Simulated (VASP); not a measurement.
# Sn (R-3m) in VASP: single point with PBEsol

Aim: the single point of Sn with PBEsol.

Program: VASP 6.6.1. These are calculated values, not measurements. Logs are shortened: lines on timing, memory, paths and dates and some standing lists are left out, and cuts for length are marked.

### Step 1. The cell of the first run

The structure is trigonal, space group R-3m (No. 166). The conventional cell has a = 4.573 Å, b = 4.573 Å, c = 11.201 Å, α = 90.00°, β = 90.00°, γ = 120.00°. Within 2.8 Å of Sn (site symmetry 3m) lie 1 Sn at 2.13 Å.

### Step 2. Single point, PBEsol

INCAR reads:

```
SYSTEM = Sn
PREC = Accurate
ENCUT = 500
EDIFF = 1E-6
ISMEAR = 0
SIGMA = 0.005
LREAL = .False.
LASPH = .True.
NELM = 120
ALGO = Normal
ISIF = 2
LWAVE = .False.
LCHARG = .True.
GGA = PS
LELF = .True.
LVHAR = .True.
NBANDS = 21
GGA_COMPAT = .False.
```

KPOINTS reads:

```
regular mesh
0
Gamma
  8 8 8
  0 0 0
```

POSCAR reads:

```
Sn
1.0
    0.0000000000      3.2333428000      3.2333428000
    3.2333428000      0.0000000000      3.2333428000
    3.2333428000      3.2333428000      0.0000000000
Sn
2
Direct
   -0.0900000000      0.0300000000      0.0300000000
    0.3400000000      0.2200000000      0.2200000000
```

Potentials or basis: VASP PAW PBE potentials, release 64 (Sn_d).

Command:

```sh
cat potpaw_PBE.64/Sn_d/POTCAR > POTCAR
mpirun -np 1 vasp_std > vasp.out
```

OUTCAR:

```text
SYSTEM = Sn
   PREC = Accurate
   ENCUT = 500
   EDIFF = 1E-6
   ISMEAR = 0
   LREAL = .False.
   LASPH = .True.
   NELM = 120
   ISIF = 2
   GGA = PS

 ion  position               nearest neighbor table
   1  0.910  0.030  0.030-   2 2.13   2 3.09   2 3.09   2 3.09
   2  0.340  0.220  0.220-   1 2.13   1 3.09   1 3.09   1 3.09

  LATTYP: Found a face centered cubic cell.
 ALAT       =     6.4666856000

  Lattice vectors:

 A1 = (   0.0000000000,   3.2333428000,   3.2333428000)
 A2 = (   3.2333428000,   0.0000000000,   3.2333428000)
 A3 = (   3.2333428000,   3.2333428000,   0.0000000000)

Analysis of symmetry for initial positions (statically):
=====================================================================
 Subroutine PRICEL returns:
 Original cell was already a primitive cell.

 Routine SETGRP: Setting up the symmetry group for a
 face centered cubic supercell.

 Subroutine GETGRP returns: Found 12 space group operations
 (whereof  6 operations were pure point group operations)
 out of a pool of 48 trial point group operations.

The static configuration has the point symmetry C_3v.
 The point group associated with its full space group is D_3d.

Analysis of symmetry for dynamics (positions and initial velocities):
=====================================================================
 Subroutine PRICEL returns:
 Original cell was already a primitive cell.

 Routine SETGRP: Setting up the symmetry group for a
 face centered cubic supercell.

 Subroutine GETGRP returns: Found 12 space group operations
 (whereof  6 operations were pure point group operations)
 out of a pool of 48 trial point group operations.

The dynamic configuration has the point symmetry C_3v.
 The point group associated with its full space group is D_3d.

 Subroutine INISYM returns: Found 12 space group operations
 (whereof  6 operations are pure point group operations),
 and found     1 'primitive' translations

----------------------------------------------------------------------------------------

                                     Primitive cell

  volume of cell :      67.6060

  direct lattice vectors                    reciprocal lattice vectors
     0.000000000  3.233342800  3.233342800    -0.154638723  0.154638723  0.154638723
     3.233342800  0.000000000  3.233342800     0.154638723 -0.154638723  0.154638723
     3.233342800  3.233342800  0.000000000     0.154638723  0.154638723 -0.154638723

  length of vectors
     4.572637240  4.572637240  4.572637240     0.267842124  0.267842124  0.267842124
[... 74 lines left out ...]
   ICHARG =      2    charge: 1-file 2-atom 10-const
   ISPIN  =      1    spin polarized calculation?
   LNONCOLLINEAR =      F non collinear calculations
   LSORBIT =      F    spin-orbit coupling
   LASPH  =      T    aspherical Exc in radial PAW
   ENCUT  =  500.0 eV  36.75 Ry    6.06 a.u.   8.34  8.34  8.34*2*pi/ulx,y,z
   NELM   =    120;   NELMIN=  2; NELMDL= -5     # of ELM steps
   EDIFF  = 0.1E-05   stopping-criterion for ELM
   LREAL  =      F    real-space projection
   EDIFFG = 0.1E-04   stopping-criterion for IOM
   NSW    =      0    number of steps for IOM
   IBRION =     -1    ionic relax: 0-MD 1-quasi-New 2-CG
   NFREE  =      0    steps in history (QN), initial steepest desc. (CG)
   ISIF   =      2    stress and relaxation
   ISYM   =      2    0-nonsym 1-usesym 2-fastsym
   POTIM  = 0.5000    time-step for ionic-motion
   TEBEG  =    0.0;   TEEND  =   0.0 temperature during run
   PSTRESS=    0.0 pullay stress
   NELECT =      28.0000    total number of electrons
   NUPDOWN=      -1.0000    fix difference up-down
   EMIN   =  10.00;   EMAX   =-10.00  energy-range for DOS
   EFERMI =   0.00;   METHOD = LEGACY
   ISMEAR =     0;   SIGMA  =   0.01  broadening in eV -4-tet -1-fermi 0-gaus
   EFERMI_NEDOS =   21; number of points for ismear=-14 and -15
   IALGO  =     38    algorithm
   IMIX   =      4    mixing-type and parameters
     AMIX     =   0.40;   BMIX     =  1.00
     AMIX_MAG =   1.60;   BMIX_MAG =  1.00
  volume/ion in A,a.u.               =      33.80       228.11
  Fermi-wavevector in a.u.,A,eV,Ry     =   1.220298  2.306028 20.260793  1.489126
  Thomas-Fermi vector in A             =   2.355520
   LORBIT       =      0    0 simple, 1 ext, 2 COOP (PROOUT), +10 PAW based schemes
   GGA     = PS    functional components
   LHFCALC =     F    Hartree Fock is set to
   AEXX    =    0.0000 exact exchange contribution
   IVDW    =     0    specifies the selected vdW correction
   LEPSILON=     F    determine dielectric tensor
   LRPA    =     F    only Hartree local field effects (RPA)
 non-spin polarized calculation
 Gauss-broadening in eV      SIGMA  =   0.01
  energy-cutoff  :      500.00
  volume of cell :       67.61
 maximum number of plane-waves:      1759
 NGX is ok and might be reduce to    36

 number of electron      27.9999999 magnetization

 Free energy of the ion-electron system (eV)
  ---------------------------------------------------
  ext. energy  EPLUGINS =         0.00000000
  ---------------------------------------------------
  free energy    TOTEN  =        -4.93508707 eV

  energy without entropy =       -4.93505694  energy(sigma->0) =       -4.93507201

 E-fermi :   5.3498     XC(G=0):  -9.1225

 val. band max:        5.2972522893   @ k =   0.0000  -0.3750   0.3750
 cond. band min:       5.3513697822   @ k =   0.0000  -0.1250   0.1250
 fundamental gap:      0.0541174929
 Fermi energy:         5.3498469312

 k-point     1 :       0.0000    0.0000    0.0000
  band No.  band energies     occupation
      1     -17.9236      2.00000
      2     -16.9908      2.00000
      3     -16.9908      2.00000
      4     -16.3584      2.00000
      5     -16.3584      2.00000
      6     -16.1420      2.00000
[... 565 lines left out ...]
     20      12.5335      0.00000
     21      14.5981      0.00000

 [... further k-points ...]
[... 5 lines left out ...]
  --------------------------------------------------------------------------------------
  -------------------------------------------------------------------------------------
  Total        7.7925423      7.7925423      7.7925423     -9.6280653      9.6280653     -9.6280653
  in kB      184.6734676    184.6734676    184.6734676   -228.1730563    228.1730563   -228.1730563
  external PRESSURE =     184.6734676 kB  Pullay stress =       0.0000000 kB

 VOLUME and BASIS-vectors are now :
 -----------------------------------------------------------------------------
  energy-cutoff  :      500.00
  volume of cell :       67.61
      direct lattice vectors                 reciprocal lattice vectors
     0.000000000  3.233342800  3.233342800    -0.154638723  0.154638723  0.154638723
     3.233342800  0.000000000  3.233342800     0.154638723 -0.154638723  0.154638723
     3.233342800  3.233342800  0.000000000     0.154638723  0.154638723 -0.154638723

 POSITION                                       TOTAL-FORCE (eV/Angst)
 -----------------------------------------------------------------------------------
      0.19400      3.03934      3.03934        -8.539621      8.539621      8.539621
      1.42267      1.81067      1.81067         8.539621     -8.539621     -8.539621
 -----------------------------------------------------------------------------------
    total drift:                                0.000000      0.000000      0.000000

  FREE ENERGIE OF THE ION-ELECTRON SYSTEM (eV)
  ---------------------------------------------------
  free  energy   TOTEN  =        -4.9350870702 eV

  energy  without entropy=       -4.9350569409  energy(sigma->0) =       -4.93507201
```

Run time: 92 s. Hardware: 1 thread of Intel Xeon 8481C, shared host; peak memory 0.24 GiB.

Results:

```
Free energy            : -4.9351 eV
Pressure               : 18.5 GPa
Largest force          : 14.791 eV/Å
Band gap on the k mesh : zero (bands 14 and 15 overlap by 1.25 eV)
```

Forces in eV/Å, atoms in the order of the input:
```
Sn  -8.540  8.540  8.540
Sn   8.540 -8.540 -8.540
```

Stress tensor (GPa, compression positive):
```
 18.47 -22.82 -22.82
-22.82  18.47  22.82
-22.82  22.82  18.47
```

Caveat: the cell stands under pressure; the PAW data sets were made with another functional, which shifts forces and pressure a little; spin-orbit coupling is left out, which moves the levels of the heavy elements.

The gap in the log of VASP goes by the Fermi energy; the results here count the filled bands.